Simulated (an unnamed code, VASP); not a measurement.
## One calculation of SnO2, two programs

The input POSCAR:

```
SnO2
1.0
    3.1889330223      0.0000000000      0.0000000000
   -1.5944665111      2.8997818587      0.0000000000
    0.0000000000      0.0000000000     28.5336526072
Sn O
1 2
Direct
    0.0000000000      0.0000000000      0.3154170314
    0.3343173320      0.6686346640      0.3489473286
    0.6656826680      0.3313653360      0.2818867342
```

File INCAR.step1:

```
SYSTEM = SnO2
PREC     = Accurate       ! precision mode
ENCUT    = 520            ! plane-wave cutoff, eV
ISMEAR   = 0              ! smearing method
SIGMA    = 0.01           ! smearing width, eV
LREAL    = .FALSE.        ! projectors in reciprocal space
LASPH    = .TRUE.         ! aspherical terms in the spheres
NELM     = 60             ! most SCF steps
LDIPOL   = .TRUE.       
IDIPOL   = 3            
DIPOL    = 0.5 0.5 0.315
NBANDS   = 20             ! bands
GGA      = PE             ! functional
ALGO     = Normal         ! electronic algorithm
EDIFF    = 1E-4           ! SCF threshold, eV
LWAVE    = .TRUE.         ! write WAVECAR
LCHARG   = .FALSE.        ! write CHGCAR
```

File INCAR.step2:

```
SYSTEM = SnO2
PREC     = Accurate       ! precision mode
ENCUT    = 520            ! plane-wave cutoff, eV
EDIFF    = 1E-6           ! SCF threshold, eV
ISMEAR   = 0              ! smearing method
SIGMA    = 0.01           ! smearing width, eV
LREAL    = .FALSE.        ! projectors in reciprocal space
LASPH    = .TRUE.         ! aspherical terms in the spheres
NELM     = 60             ! most SCF steps
ALGO     = Normal         ! electronic algorithm
ISIF     = 2              ! what is computed and relaxed
LWAVE    = .FALSE.        ! write WAVECAR
LCHARG   = .TRUE.         ! write CHGCAR
LDIPOL   = .TRUE.       
IDIPOL   = 3            
DIPOL    = 0.5 0.5 0.315
METAGGA  = R2SCAN         ! meta-GGA
LMIXTAU  = .TRUE.       
LELF     = .TRUE.         ! ELF
LVHAR    = .TRUE.       
LVACPOTAV= .TRUE.       
NBANDS   = 20             ! bands
ISTART   = 1
```

Contents of KPOINTS:

```
Automatic mesh
0
G
  12 12 1
  0 0 0
```

Input for the unnamed code:

```yaml
crystal:
  lattice:
    - [3.1889330223, 0.0, 0.0]
    - [-1.5944665111, 2.8997818587, 0.0]
    - [0.0, 0.0, 28.5336526072]
  atoms:
    - { symbol: Sn, position: [0.0, 0.0, 0.3154170314] }
    - { symbol: O, position: [0.334317332, 0.668634664, 0.3489473286] }
    - { symbol: O, position: [0.665682668, 0.331365336, 0.2818867342] }
  periodic: [true, true, false]
kpoints:
  mp_grid: { grid: [12, 12, 1] }
  band_path:
    path:
      - [0.0, 0.0, 0.0]
      - [0.5, 0.0, 0.0]
      - [0.3333333333, 0.3333333333, 0.0]
      - [0.05, 0.0, 0.0]
      - [0.229167, 0.276042, 0.0]
    npoints: 1
hamiltonian:
  xc: r2scan
scf:
  occupations: { method: fixed }
  n_extra_bands: 4
output:
  forces: true
  stress: true
  eigenvalues: true
```

Change from the starting cell: uniaxial_y strain +5.0%.

Alike in both runs: task single point; functional r2SCAN; k mesh 12 × 12 × 1; no spin polarisation.

|  | VASP | unnamed code |
| --- | --- | --- |
| version | VASP 6.6.1 | unnamed code |
| potentials or method | VASP PAW PBE potentials, release 64 (Sn_d, O) | plane waves, PAW |
| plane-wave cutoff (eV) | 520 | 500 |
| occupations | gaussian, width 0.01 eV | fixed |
| valence electrons in the cell | 26 | 26 |

```tsv
	VASP	unnamed code	unnamed code less VASP
gap on the k mesh at the Fermi level (eV)	2.93	2.93	+0.006
rms of the force components (eV/Å)	0.038	0.000	-0.0380
```

VASP's potentials were made for PBE, not for r2SCAN. Atom by atom the forces differ by 0.038 eV/Å (rms over components).

Time and hardware:

|  | unnamed code | VASP |
| --- | --- | --- |
| wall time | 4.8 s | not given |
| run on | 4 threads | 1 core |
| processor | AMD EPYC 9R45 (Zen 5) | Intel Xeon Platinum 8259CL (Skylake/Cascade Lake) |
| launch command | `dft run input.yaml --threads 4 --pin off --max-ram 5529MiB --backend cpu --events-out ev --progress --plain --runs-dir out` | `mpirun -np 1 vasp_std > vasp.out` |

Each time is that of a single run on a shared host, so it is rough. A time includes anything else that the run computed. The unnamed code was a development build. These times show the scale of the cost.
